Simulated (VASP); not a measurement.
# SiC (F-43m) in VASP: notebook

The runs below take SiC through relaxation of cell and atoms, single point, with LDA.

Everything below comes from runs of VASP 6.6.1. Logs are shortened: lines on timing, memory, paths and dates and some standing lists are left out, and cuts for length are marked.

### 1 The cell of the first run

Symmetry: F-43m, No. 216, cubic system. The conventional cell has a = 4.178 Å, b = 4.178 Å, c = 4.178 Å, α = 90.00°, β = 90.00°, γ = 90.00°. Within 2.4 Å of Si (site symmetry -43m) lie 4 C at 1.81 Å. C (site symmetry -43m) has 4 Si at 1.81 Å within 2.4 Å.

### 2 Relaxation of cell and atoms, LDA, target pressure 1e-06 GPa, at which the enthalpy is minimised

Contents of INCAR:

```
SYSTEM = SiC
PREC     = Accurate       ! precision mode
ENCUT    = 600            ! plane-wave cutoff, eV
EDIFF    = 1E-7           ! SCF threshold, eV
ISMEAR   = 0              ! smearing method
SIGMA    = 0.02           ! smearing width, eV
LREAL    = .False.        ! projectors in reciprocal space
LASPH    = .True.         ! aspherical terms in the spheres
NELM     = 120            ! most SCF steps
ALGO     = Normal         ! electronic algorithm
ISIF     = 3              ! what is computed and relaxed
LWAVE    = .False.        ! write WAVECAR
LCHARG   = .False.        ! write CHGCAR
GGA      = CA             ! functional
IBRION   = 2              ! ionic algorithm
NSW      = 70             ! ionic steps
EDIFFG   = -0.004         ! ionic threshold
PSTRESS  = 9.999999999999999e-06
GGA_COMPAT= .False.      
NELMIN   = 4
```

Contents of KPOINTS:

```
regular mesh
0
Gamma
  16 16 16
  0 0 0
```

Contents of POSCAR:

```
SiC
1.0
    0.0000000000      2.0889072226      2.0889072226
    2.0889072226      0.0000000000      2.0889072226
    2.0889072226      2.0889072226      0.0000000000
Si C
1 1
Direct
    0.0000000000      0.0000000000      0.0000000000
    0.2500000000      0.2500000000      0.2500000000
```

Potentials or basis: VASP PAW LDA potentials, release 64 (Si, C).

On the command line:

```
$ cat potpaw_LDA.64/Si/POTCAR potpaw_LDA.64/C/POTCAR > POTCAR
$ mpirun -np 1 vasp_std > vasp.out
```

OUTCAR:

```text
SYSTEM = SiC
   PREC = Accurate
   ENCUT = 600
   EDIFF = 1E-7
   ISMEAR = 0
   LREAL = .False.
   LASPH = .True.
   NELM = 120
   ISIF = 3
   GGA = CA
   IBRION = 2
   NSW = 70
   EDIFFG = -0.004
   PSTRESS = 9.999999999999999e-06
   NELMIN = 4

 ion  position               nearest neighbor table
   1  0.000  0.000  0.000-   2 1.81   2 1.81   2 1.81   2 1.81
   2  0.250  0.250  0.250-   1 1.81   1 1.81   1 1.81   1 1.81

  LATTYP: Found a face centered cubic cell.
 ALAT       =     4.1778144452

  Lattice vectors:

 A1 = (   0.0000000000,   2.0889072226,   2.0889072226)
 A2 = (   2.0889072226,   0.0000000000,   2.0889072226)
 A3 = (   2.0889072226,   2.0889072226,   0.0000000000)

Analysis of symmetry for initial positions (statically):
=====================================================================
 Subroutine PRICEL returns:
 Original cell was already a primitive cell.

 Routine SETGRP: Setting up the symmetry group for a
 face centered cubic supercell.

 Subroutine GETGRP returns: Found 24 space group operations
 (whereof 24 operations were pure point group operations)
 out of a pool of 48 trial point group operations.

The static configuration has the point symmetry T_d .

Analysis of symmetry for dynamics (positions and initial velocities):
=====================================================================
 Subroutine PRICEL returns:
 Original cell was already a primitive cell.

 Routine SETGRP: Setting up the symmetry group for a
 face centered cubic supercell.

 Subroutine GETGRP returns: Found 24 space group operations
 (whereof 24 operations were pure point group operations)
 out of a pool of 48 trial point group operations.

The dynamic configuration has the point symmetry T_d .

 Subroutine INISYM returns: Found 24 space group operations
 (whereof 24 operations are pure point group operations),
 and found     1 'primitive' translations

----------------------------------------------------------------------------------------

                                     Primitive cell

  volume of cell :      18.2300

  direct lattice vectors                    reciprocal lattice vectors
     0.000000000  2.088907223  2.088907223    -0.239359601  0.239359601  0.239359601
     2.088907223  0.000000000  2.088907223     0.239359601 -0.239359601  0.239359601
     2.088907223  2.088907223  0.000000000     0.239359601  0.239359601 -0.239359601

  length of vectors
     2.954160925  2.954160925  2.954160925     0.414582991  0.414582991  0.414582991

  position of ions in fractional coordinates (direct lattice)
     0.000000000  0.000000000  0.000000000
     0.250000000  0.250000000  0.250000000

  ion indices of the primitive-cell ions
   primitive index   ion index
                 1           1
                 2           2

----------------------------------------------------------------------------------------

 KPOINTS: regular mesh

Automatic generation of k-mesh.
 Grid dimensions read from file:
 generate k-points for:   16   16   16

 Generating k-lattice:

  Cartesian coordinates                     Fractional coordinates (reciprocal lattice)
    -0.014959975  0.014959975  0.014959975     0.062500000  0.000000000  0.000000000
     0.014959975 -0.014959975  0.014959975     0.000000000  0.062500000  0.000000000
     0.014959975  0.014959975 -0.014959975     0.000000000  0.000000000  0.062500000

  Length of vectors
     0.025911437  0.025911437  0.025911437

  Shift w.r.t. Gamma in fractional coordinates (k-lattice)
     0.000000000  0.000000000  0.000000000

 Subroutine IBZKPT returns following result:
 ===========================================

 Found    145 irreducible k-points:

 Following reciprocal coordinates:
            Coordinates               Weight
  0.000000  0.000000  0.000000      1.000000
  0.062500  0.000000  0.000000      8.000000
  0.125000  0.000000  0.000000      8.000000
  0.187500  0.000000  0.000000      8.000000
  0.250000  0.000000  0.000000      8.000000
  0.312500  0.000000  0.000000      8.000000
[... 16 lines left out ...]
 -0.125000  0.062500  0.000000     24.000000
 -0.062500  0.062500  0.000000     12.000000
 [... further k-points ...]
   k-points           NKPTS =    145   k-points in BZ     NKDIM =    145   number of bands    NBANDS=      8
   number of dos      NEDOS =    301   number of ions     NIONS =      2
   total plane-waves  NPLWV =  13824
   dimension x,y,z NGX =    24 NGY =   24 NGZ =   24
   dimension x,y,z NGXF=    48 NGYF=   48 NGZF=   48
   ions per type =               1   1
   NGX,Y,Z   is equivalent  to a cutoff of  13.51, 13.51, 13.51 a.u.
   NGXF,Y,Z  is equivalent  to a cutoff of  27.01, 27.01, 27.01 a.u.
 SYSTEM =  SiC
   PREC   = accura    normal or accurate (medium, high low for compatibility)
   ISTART =      0    job   : 0-new  1-cont  2-samecut
   ICHARG =      2    charge: 1-file 2-atom 10-const
   ISPIN  =      1    spin polarized calculation?
   LNONCOLLINEAR =      F non collinear calculations
   LSORBIT =      F    spin-orbit coupling
   LASPH  =      T    aspherical Exc in radial PAW
   ENCUT  =  600.0 eV  44.10 Ry    6.64 a.u.   5.90  5.90  5.90*2*pi/ulx,y,z
   NELM   =    120;   NELMIN=  4; NELMDL= -5     # of ELM steps
   EDIFF  = 0.1E-06   stopping-criterion for ELM
   LREAL  =      F    real-space projection
   EDIFFG = -.4E-02   stopping-criterion for IOM
   NSW    =     70    number of steps for IOM
   IBRION =      2    ionic relax: 0-MD 1-quasi-New 2-CG
   NFREE  =      1    steps in history (QN), initial steepest desc. (CG)
   ISIF   =      3    stress and relaxation
   ISYM   =      2    0-nonsym 1-usesym 2-fastsym
   POTIM  = 0.5000    time-step for ionic-motion
   TEBEG  =    0.0;   TEEND  =   0.0 temperature during run
   PSTRESS=    0.0 pullay stress
   NELECT =       8.0000    total number of electrons
   NUPDOWN=      -1.0000    fix difference up-down
   EMIN   =  10.00;   EMAX   =-10.00  energy-range for DOS
   EFERMI =   0.00;   METHOD = LEGACY
   ISMEAR =     0;   SIGMA  =   0.02  broadening in eV -4-tet -1-fermi 0-gaus
   EFERMI_NEDOS =   21; number of points for ismear=-14 and -15
   IALGO  =     38    algorithm
   IMIX   =      4    mixing-type and parameters
     AMIX     =   0.40;   BMIX     =  1.00
     AMIX_MAG =   1.60;   BMIX_MAG =  1.00
  volume/ion in A,a.u.               =       9.12        61.51
  Fermi-wavevector in a.u.,A,eV,Ry     =   1.244063  2.350938 21.057635  1.547693
  Thomas-Fermi vector in A             =   2.378346
   LORBIT       =      0    0 simple, 1 ext, 2 COOP (PROOUT), +10 PAW based schemes
   GGA     = CA    functional components
   LHFCALC =     F    Hartree Fock is set to
   AEXX    =    0.0000 exact exchange contribution
   IVDW    =     0    specifies the selected vdW correction
   LEPSILON=     F    determine dielectric tensor
   LRPA    =     F    only Hartree local field effects (RPA)
 conjugate gradient relaxation of ions
 non-spin polarized calculation
 Gauss-broadening in eV      SIGMA  =   0.02
  energy-cutoff  :      600.00
  volume of cell :       18.23
 maximum number of plane-waves:       620
   NGX = 11   NGY = 11   NGZ = 11

--------------------------------------- Ionic step        1  -------------------------------------------

 number of electron       8.0000000 magnetization

 Free energy of the ion-electron system (eV)
  ---------------------------------------------------
  ext. energy  EPLUGINS =         0.00000000
  ---------------------------------------------------
  free energy    TOTEN  =       -16.46216098 eV

  energy without entropy =      -16.46216098  energy(sigma->0) =      -16.46216098

------------------------ aborting loop because EDIFF is reached ----------------------------------------

  FORCE on cell =-STRESS in cart. coord.  units (eV):
  Direction    XX          YY          ZZ          XY          YZ          ZX
  --------------------------------------------------------------------------------------
  -------------------------------------------------------------------------------------
  Total        3.4478010      3.4478010      3.4478010     -0.0000000      0.0000000     -0.0000000
  in kB      303.0158341    303.0158341    303.0158341     -0.0000000      0.0000000     -0.0000000
  external PRESSURE =     303.0158241 kB  Pullay stress =       0.0000100 kB
[... 93 lines left out ...]
  FREE ENERGIE OF THE ION-ELECTRON SYSTEM (eV)
  ---------------------------------------------------
  free  energy   TOTEN  =       -16.6424143604 eV

  energy  without entropy=      -16.6424143604  energy(sigma->0) =      -16.64241436

  enthalpy is  TOTEN    =       -16.6424142333 eV   P V=        0.0000001271

[... ionic steps 4 to 15 ...]

--------------------------------------- Ionic step       16  -------------------------------------------

 number of electron       8.0000000 magnetization

------------------------ aborting loop because EDIFF is reached ----------------------------------------

  FORCE on cell =-STRESS in cart. coord.  units (eV):
  Direction    XX          YY          ZZ          XY          YZ          ZX
  --------------------------------------------------------------------------------------
  -------------------------------------------------------------------------------------
  Total        0.0148888      0.0148888      0.0148888      0.0000000      0.0000000      0.0000000
  in kB        1.1750988      1.1750988      1.1750988      0.0000000      0.0000000      0.0000000
  external PRESSURE =       1.1750888 kB  Pullay stress =       0.0000100 kB
[... 61 lines left out ...]
  enthalpy is  TOTEN    =       -16.6425254342 eV   P V=        0.0000001268

--------------------------------------- Ionic step       18  -------------------------------------------

 number of electron       8.0000000 magnetization

 Free energy of the ion-electron system (eV)
  ---------------------------------------------------
  ext. energy  EPLUGINS =         0.00000000
  ---------------------------------------------------
  free energy    TOTEN  =       -16.64253054 eV

  energy without entropy =      -16.64253054  energy(sigma->0) =      -16.64253054

 E-fermi :   8.3498     XC(G=0): -11.6359

 val. band max:        8.2742834259   @ k =   0.0000   0.0000   0.0000
 cond. band min:       9.5632844026   @ k =   0.5000   0.5000   0.0000
 fundamental gap:      1.2890009767
 Fermi energy:         8.3497552015

 k-point     1 :       0.0000    0.0000    0.0000
  band No.  band energies     occupation
      1      -7.1875      2.00000
      2       8.2743      2.00000
      3       8.2743      2.00000
      4       8.2743      2.00000
      5      14.7858      0.00000
      6      15.5956      0.00000
      7      15.5956      0.00000
      8      15.5956      0.00000
[... 243 lines left out ...]
 k-point    24 :      -0.0625    0.0625    0.0000
  band No.  band energies     occupation
      1      -6.9803      2.00000
      2       7.3763      2.00000
      3       7.8610      2.00000
      4       8.2529      2.00000
      5      15.1008      0.00000
      6      15.5615      0.00000
      7      15.7223      0.00000
      8      16.2372      0.00000

 [... further k-points ...]

------------------------ aborting loop because EDIFF is reached ----------------------------------------

  FORCE on cell =-STRESS in cart. coord.  units (eV):
  Direction    XX          YY          ZZ          XY          YZ          ZX
  --------------------------------------------------------------------------------------
  -------------------------------------------------------------------------------------
  Total       -0.0000807     -0.0000807     -0.0000807      0.0000000      0.0000000     -0.0000000
  in kB       -0.0063688     -0.0063688     -0.0063688      0.0000000      0.0000000     -0.0000000
  external PRESSURE =      -0.0063788 kB  Pullay stress =       0.0000100 kB
[... 17 lines left out ...]
  FREE ENERGIE OF THE ION-ELECTRON SYSTEM (eV)
  ---------------------------------------------------
  free  energy   TOTEN  =       -16.6425305380 eV

  energy  without entropy=      -16.6425305380  energy(sigma->0) =      -16.64253054

  enthalpy is  TOTEN    =       -16.6425304113 eV   P V=        0.0000001268

 reached required accuracy - stopping structural energy minimisation
```

Wall time 1.9 min (1 thread of Intel Xeon (Emerald Rapids), shared host); peak memory 0.14 GiB.

Results:

| Property | Result |
| --- | --- |
| Free energy | -16.6425 eV |
| Relaxed volume | 10.16 Å³/atom |
| Relaxed cell | a = 3.063 Å, b = 3.063 Å, c = 3.063 Å, α = 60.00°, β = 60.00°, γ = 60.00° |
| Space group after relaxing (to 0.1 Å) | F-43m (No. 216) |
| Energy change on relaxing (the run minimises the enthalpy) | -90.2 meV/atom |
| Ionic steps | 18 |
| Pressure after relaxing | 0.0 GPa |
| Band gap on the k mesh | 1.29 eV (least direct gap 4.52 eV) |

The path:
| step | energy change (eV) | largest force (eV/Å) | pressure (GPa) | volume (Å³) |
| --- | --- | --- | --- | --- |
| 1 | 0.0000 | 0.0000 | 30.30 | 18.23 |
| 2 | 0.0500 | 0.0000 | -23.20 | 23.17 |
| 3 | -0.1803 | 0.0000 | -0.64 | 20.37 |
| 4 | -0.1804 | 0.0000 | -0.07 | 20.32 |
| 5 | -0.1803 | 0.0000 | 0.42 | 20.27 |
| 6 | -0.1803 | 0.0000 | 0.40 | 20.27 |
| 7 | -0.1803 | 0.0000 | 0.37 | 20.28 |
| 8 | -0.1803 | 0.0000 | 0.37 | 20.28 |
| 9 | -0.1803 | 0.0000 | 0.37 | 20.28 |
| 10 | -0.1803 | 0.0000 | 0.37 | 20.28 |
| 11 | -0.1803 | 0.0000 | 0.36 | 20.28 |
| 12 | -0.1803 | 0.0000 | 0.35 | 20.28 |
| 13 | -0.1803 | 0.0000 | 0.34 | 20.28 |
| 14 | -0.1803 | 0.0000 | 0.31 | 20.28 |
| 15 | -0.1804 | 0.0000 | 0.24 | 20.29 |
| 16 | -0.1804 | 0.0000 | 0.12 | 20.30 |
| 17 | -0.1804 | 0.0000 | -0.13 | 20.32 |
| 18 | -0.1804 | 0.0000 | 0.00 | 20.31 |

Final structure:
```cif
data_structure
_symmetry_space_group_name_H-M 'P 1'
_symmetry_Int_Tables_number 1
_cell_length_a 3.0625
_cell_length_b 3.0625
_cell_length_c 3.0625
_cell_angle_alpha 60.000
_cell_angle_beta 60.000
_cell_angle_gamma 60.000
_cell_volume 20.31
loop_
_atom_site_label
_atom_site_type_symbol
_atom_site_fract_x
_atom_site_fract_y
_atom_site_fract_z
_atom_site_occupancy
Si1 Si 0.00000 0.00000 0.00000 1
C1 C 0.25000 0.25000 0.25000 1
```

Levels at points of the mesh, in eV from the valence-band top:
```tsv
k point	band 1	band 2	band 3	band 4	band 5	band 6	band 7	band 8
(0.00, 0.00, 0.00)	-15.46	0.00	0.00	0.00	6.51	7.32	7.32	7.32
(0.50, 0.00, 0.00)	-11.77	-8.66	-1.06	-1.06	5.56	7.20	7.20	10.02
(0.50, 0.50, 0.00)	-10.27	-7.87	-3.23	-3.23	1.29	4.25	14.04	14.04
```

Caveat: the cell is relaxed towards a set pressure, so the run minimises the enthalpy, not the energy. A k mesh can miss the band edges.

(Part 1 of 3 ends here.)
